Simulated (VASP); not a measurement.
# Cu (Fm-3m) in VASP: single point with PBE

Aim: the single point of Cu with PBE.

Program: VASP 6.6.1. These are calculated values, not measurements. Logs are shortened: lines on timing, memory, paths and dates and some standing lists are left out, and cuts for length are marked.

## (1) The cell of the first run

Symmetry: Fm-3m, No. 225, cubic system. Conventional cell: a = 3.574 Å, b = 3.574 Å, c = 3.574 Å, α = 90.00°, β = 90.00°, γ = 90.00°. Cu (site symmetry m-3m) has 12 Cu at 2.53 Å within 3.3 Å.

## (2) Single point, PBE

INCAR

```
SYSTEM = Cu
PREC     = Accurate       ! precision mode
ENCUT    = 600            ! plane-wave cutoff, eV
EDIFF    = 1E-6           ! SCF threshold, eV
ISMEAR   = 1              ! smearing method
SIGMA    = 0.2            ! smearing width, eV
LREAL    = .FALSE.        ! projectors in reciprocal space
LASPH    = .TRUE.         ! aspherical terms in the spheres
NELM     = 120            ! most SCF steps
ALGO     = Normal         ! electronic algorithm
ISIF     = 2              ! what is computed and relaxed
LWAVE    = .FALSE.        ! write WAVECAR
LCHARG   = .FALSE.        ! write CHGCAR
GGA      = PE             ! functional
NBANDS   = 12             ! bands
GGA_COMPAT= .FALSE.
```

KPOINTS

```
Automatic mesh
0
G
  20 20 20
  0 0 0
```

POSCAR

```
Cu
1.0
    0.0000000000      1.7871903335      1.7871903335
    1.7871903335      0.0000000000      1.7871903335
    1.7871903335      1.7871903335      0.0000000000
Cu
1
Direct
    0.0000000000      0.0000000000      0.0000000000
```

Potentials or basis: VASP PAW PBE potentials, release 64 (Cu).

The run is started by

```
$ cat potpaw_PBE.64/Cu/POTCAR > POTCAR
$ mpirun -np 1 vasp_std > vasp.out
```

OUTCAR:

```text
SYSTEM = Cu
   PREC = Accurate
   ENCUT = 600
   EDIFF = 1E-6
   ISMEAR = 1
   LREAL = .FALSE.
   LASPH = .TRUE.
   NELM = 120
   ISIF = 2
   GGA = PE

 ion  position               nearest neighbor table
   1  0.000  0.000  0.000-

  LATTYP: Found a face centered cubic cell.
 ALAT       =     3.5743806670

  Lattice vectors:

 A1 = (   0.0000000000,   1.7871903335,   1.7871903335)
 A2 = (   1.7871903335,   0.0000000000,   1.7871903335)
 A3 = (   1.7871903335,   1.7871903335,   0.0000000000)

Analysis of symmetry for initial positions (statically):
=====================================================================
 Subroutine PRICEL returns:
 Original cell was already a primitive cell.

 Routine SETGRP: Setting up the symmetry group for a
 face centered cubic supercell.

 Subroutine GETGRP returns: Found 48 space group operations
 (whereof 48 operations were pure point group operations)
 out of a pool of 48 trial point group operations.

The static configuration has the point symmetry O_h .

Analysis of symmetry for dynamics (positions and initial velocities):
=====================================================================
 Subroutine PRICEL returns:
 Original cell was already a primitive cell.

 Routine SETGRP: Setting up the symmetry group for a
 face centered cubic supercell.

 Subroutine GETGRP returns: Found 48 space group operations
 (whereof 48 operations were pure point group operations)
 out of a pool of 48 trial point group operations.

The dynamic configuration has the point symmetry O_h .

 Subroutine INISYM returns: Found 48 space group operations
 (whereof 48 operations are pure point group operations),
 and found     1 'primitive' translations

----------------------------------------------------------------------------------------

                                     Primitive cell

  volume of cell :      11.4167

  direct lattice vectors                    reciprocal lattice vectors
     0.000000000  1.787190333  1.787190333    -0.279768747  0.279768747  0.279768747
     1.787190333  0.000000000  1.787190333     0.279768747 -0.279768747  0.279768747
     1.787190333  1.787190333  0.000000000     0.279768747  0.279768747 -0.279768747

  length of vectors
     2.527468808  2.527468808  2.527468808     0.484573684  0.484573684  0.484573684

  position of ions in fractional coordinates (direct lattice)
     0.000000000  0.000000000  0.000000000

  ion indices of the primitive-cell ions
   primitive index   ion index
                 1           1

----------------------------------------------------------------------------------------

 KPOINTS: Automatic mesh

Automatic generation of k-mesh.
 Grid dimensions read from file:
 generate k-points for:   20   20   20

 Generating k-lattice:

  Cartesian coordinates                     Fractional coordinates (reciprocal lattice)
    -0.013988437  0.013988437  0.013988437     0.050000000  0.000000000  0.000000000
     0.013988437 -0.013988437  0.013988437     0.000000000  0.050000000  0.000000000
     0.013988437  0.013988437 -0.013988437     0.000000000  0.000000000  0.050000000

  Length of vectors
     0.024228684  0.024228684  0.024228684

  Shift w.r.t. Gamma in fractional coordinates (k-lattice)
     0.000000000  0.000000000  0.000000000

 Subroutine IBZKPT returns following result:
 ===========================================

 Found    256 irreducible k-points:

 Following reciprocal coordinates:
            Coordinates               Weight
  0.000000  0.000000  0.000000      1.000000
  0.050000  0.000000  0.000000      8.000000
  0.100000  0.000000  0.000000      8.000000
  0.150000  0.000000  0.000000      8.000000
  0.200000  0.000000  0.000000      8.000000
  0.250000  0.000000  0.000000      8.000000
[... 16 lines left out ...]
 -0.400000  0.050000  0.000000     24.000000
 -0.350000  0.050000  0.000000     24.000000
 [... further k-points ...]
   k-points           NKPTS =    256   k-points in BZ     NKDIM =    256   number of bands    NBANDS=     12
   number of dos      NEDOS =    301   number of ions     NIONS =      1
   total plane-waves  NPLWV =   8000
   dimension x,y,z NGX =    20 NGY =   20 NGZ =   20
   dimension x,y,z NGXF=    40 NGYF=   40 NGZF=   40
   ions per type =               1
   NGX,Y,Z   is equivalent  to a cutoff of  13.16, 13.16, 13.16 a.u.
   NGXF,Y,Z  is equivalent  to a cutoff of  26.31, 26.31, 26.31 a.u.
 SYSTEM =  Cu
   PREC   = accura    normal or accurate (medium, high low for compatibility)
   ISTART =      0    job   : 0-new  1-cont  2-samecut
   ICHARG =      2    charge: 1-file 2-atom 10-const
   ISPIN  =      1    spin polarized calculation?
   LNONCOLLINEAR =      F non collinear calculations
   LSORBIT =      F    spin-orbit coupling
   LASPH  =      T    aspherical Exc in radial PAW
   ENCUT  =  600.0 eV  44.10 Ry    6.64 a.u.   5.05  5.05  5.05*2*pi/ulx,y,z
   NELM   =    120;   NELMIN=  2; NELMDL= -5     # of ELM steps
   EDIFF  = 0.1E-05   stopping-criterion for ELM
   LREAL  =      F    real-space projection
   EDIFFG = 0.1E-04   stopping-criterion for IOM
   NSW    =      0    number of steps for IOM
   IBRION =     -1    ionic relax: 0-MD 1-quasi-New 2-CG
   NFREE  =      0    steps in history (QN), initial steepest desc. (CG)
   ISIF   =      2    stress and relaxation
   ISYM   =      2    0-nonsym 1-usesym 2-fastsym
   POTIM  = 0.5000    time-step for ionic-motion
   TEBEG  =    0.0;   TEEND  =   0.0 temperature during run
   PSTRESS=    0.0 pullay stress
   NELECT =      11.0000    total number of electrons
   NUPDOWN=      -1.0000    fix difference up-down
   EMIN   =  10.00;   EMAX   =-10.00  energy-range for DOS
   EFERMI =   0.00;   METHOD = LEGACY
   ISMEAR =     1;   SIGMA  =   0.20  broadening in eV -4-tet -1-fermi 0-gaus
   EFERMI_NEDOS =   21; number of points for ismear=-14 and -15
   IALGO  =     38    algorithm
   IMIX   =      4    mixing-type and parameters
     AMIX     =   0.40;   BMIX     =  1.00
     AMIX_MAG =   1.60;   BMIX_MAG =  1.00
  volume/ion in A,a.u.               =      11.42        77.04
  Fermi-wavevector in a.u.,A,eV,Ry     =   1.616931  3.055557 35.571984  2.614467
  Thomas-Fermi vector in A             =   2.711438
   LORBIT       =      0    0 simple, 1 ext, 2 COOP (PROOUT), +10 PAW based schemes
   GGA     = PE    functional components
   LHFCALC =     F    Hartree Fock is set to
   AEXX    =    0.0000 exact exchange contribution
   IVDW    =     0    specifies the selected vdW correction
   LEPSILON=     F    determine dielectric tensor
   LRPA    =     F    only Hartree local field effects (RPA)
 non-spin polarized calculation
 Methfessel and Paxton  Order N= 1 SIGMA  =   0.20
  energy-cutoff  :      600.00
  volume of cell :       11.42
 maximum number of plane-waves:       392
   NGX =  9   NGY =  9   NGZ =  9

 number of electron      11.0000013 magnetization

 Free energy of the ion-electron system (eV)
  ---------------------------------------------------
  ext. energy  EPLUGINS =         0.00000000
  ---------------------------------------------------
  free energy    TOTEN  =        -3.71482896 eV

  energy without entropy =       -3.71499252  energy(sigma->0) =       -3.71488348

 E-fermi :   7.9865     XC(G=0): -12.9237

 val. band max:        7.9384781394   @ k =   0.4500   0.3000   0.0000
 cond. band min:       7.9881871234   @ k =   0.5000   0.2500   0.1000
 fundamental gap:      0.0497089841
 Fermi energy:         7.9865182826

 k-point     1 :       0.0000    0.0000    0.0000
  band No.  band energies     occupation
      1      -1.5992      2.00000
      2       4.8821      2.00000
      3       4.8821      2.00000
      4       4.8821      2.00000
      5       5.7488      2.00000
      6       5.7488      2.00000
      7      30.8780      0.00000
      8      33.7885      0.00000
      9      33.7885      0.00000
     10      33.7885      0.00000
     11      36.3129      0.00000
     12      36.3129      0.00000

 k-point     2 :       0.0500    0.0000    0.0000
  band No.  band energies     occupation
      1      -1.5057      2.00000
      2       4.8614      2.00000
      3       4.9005      2.00000
      4       4.9005      2.00000
      5       5.7413      2.00000
      6       5.7413      2.00000
      7      30.4199      0.00000
      8      32.4986      0.00000
      9      33.4808      0.00000
     10      33.4808      0.00000
     11      36.7497      0.00000
     12      36.7497      0.00000

 k-point     3 :       0.1000    0.0000    0.0000
  band No.  band energies     occupation
      1      -1.2279      2.00000
      2       4.8040      2.00000
      3       4.9496      2.00000
      4       4.9496      2.00000
      5       5.7246      2.00000
      6       5.7246      2.00000
      7      28.4682      0.00000
      8      31.7300      0.00000
      9      32.8845      0.00000
     10      32.8845      0.00000
     11      37.6965      0.00000
     12      37.6965      0.00000

 k-point     4 :       0.1500    0.0000    0.0000
  band No.  band energies     occupation
      1      -0.7744      2.00000
      2       4.7242      2.00000
      3       5.0102      2.00000
      4       5.0102      2.00000
      5       5.7167      2.00000
      6       5.7167      2.00000
      7      25.8861      0.00000
      8      31.4630      0.00000
      9      32.2886      0.00000
     10      32.2886      0.00000
     11      38.1261      0.00000
     12      38.5848      0.00000

 k-point     5 :       0.2000    0.0000    0.0000
  band No.  band energies     occupation
      1      -0.1631      2.00000
      2       4.6467      2.00000
      3       5.0503      2.00000
      4       5.0503      2.00000
      5       5.7469      2.00000
      6       5.7469      2.00000
      7      23.2743      0.00000
      8      31.1734      0.00000
      9      31.7736      0.00000
     10      31.7736      0.00000
     11      38.1288      0.00000
     12      38.2345      0.00000
[... 228 lines left out ...]
      1       2.7897      2.00000
      2       4.8126      2.00000
      3       4.8782      2.00000
      4       5.9646      2.00000
      5       6.3492      2.00000
      6       7.3117      2.00002
      7      12.0474      0.00000
      8      28.6562      0.00000
      9      29.8299      0.00000
     10      30.0103      0.00000
     11      34.4661      0.00000
     12      34.6619      0.00000

 k-point    22 :      -0.4500    0.0500    0.0000
  band No.  band energies     occupation
      1       2.7729      2.00000
      2       4.8210      2.00000
      3       4.8787      2.00000
      4       5.9434      2.00000
      5       6.3103      2.00000
      6       7.1930      2.00000
      7      12.2819      0.00000
      8      28.4086      0.00000
      9      29.9773      0.00000
     10      30.3384      0.00000
     11      34.0802      0.00000
     12      34.9219      0.00000

 k-point    23 :      -0.4000    0.0500    0.0000
  band No.  band energies     occupation
      1       2.6330      2.00000
      2       4.8550      2.00000
      3       4.9041      2.00000
      4       5.6187      2.00000
      5       6.2164      2.00000
      6       6.6866      2.00000
      7      13.6248      0.00000
      8      28.2414      0.00000
      9      30.1847      0.00000
     10      31.0008      0.00000
     11      33.8949      0.00000
     12      35.3064      0.00000

 k-point    24 :      -0.3500    0.0500    0.0000
  band No.  band energies     occupation
      1       2.2830      2.00000
      2       4.9084      2.00000
      3       4.9506      2.00000
      4       5.0760      2.00000
      5       6.0803      2.00000
      6       6.3743      2.00000
      7      15.4990      0.00000
      8      28.1959      0.00000
      9      30.5742      0.00000
     10      31.7457      0.00000
     11      33.9699      0.00000
     12      35.7670      0.00000

 [... further k-points ...]

------------------------ aborting loop because EDIFF is reached ----------------------------------------

  FORCE on cell =-STRESS in cart. coord.  units (eV):
  Direction    XX          YY          ZZ          XY          YZ          ZX
  --------------------------------------------------------------------------------------
  -------------------------------------------------------------------------------------
  Total        0.5636447      0.5636447      0.5636447     -0.0000000      0.0000000      0.0000000
  in kB       79.0994794     79.0994794     79.0994794     -0.0000000      0.0000000      0.0000000
  external PRESSURE =      79.0994794 kB  Pullay stress =       0.0000000 kB

 VOLUME and BASIS-vectors are now :
 -----------------------------------------------------------------------------
  energy-cutoff  :      600.00
  volume of cell :       11.42
      direct lattice vectors                 reciprocal lattice vectors
     0.000000000  1.787190333  1.787190333    -0.279768747  0.279768747  0.279768747
     1.787190333  0.000000000  1.787190333     0.279768747 -0.279768747  0.279768747
     1.787190333  1.787190333  0.000000000     0.279768747  0.279768747 -0.279768747

 POSITION                                       TOTAL-FORCE (eV/Angst)
 -----------------------------------------------------------------------------------
      0.00000      0.00000      0.00000        -0.000000     -0.000000      0.000000
 -----------------------------------------------------------------------------------
    total drift:                                0.000000      0.000000      0.000000

  FREE ENERGIE OF THE ION-ELECTRON SYSTEM (eV)
  ---------------------------------------------------
  free  energy   TOTEN  =        -3.7148289612 eV

  energy  without entropy=       -3.7149925208  energy(sigma->0) =       -3.71488348
```

Run time: 29 s. Hardware: 1 thread of Intel Xeon 8481C, shared host; peak memory 0.15 GiB.

What came out:

- Free energy: -3.7148 eV
- Pressure: 7.9 GPa
- Band gap on the k mesh: zero (an odd number of electrons rules out a gap without spin polarisation)

Caveat: the cell stands under pressure.

The gap in the log of VASP goes by the Fermi energy; the results here count the filled bands.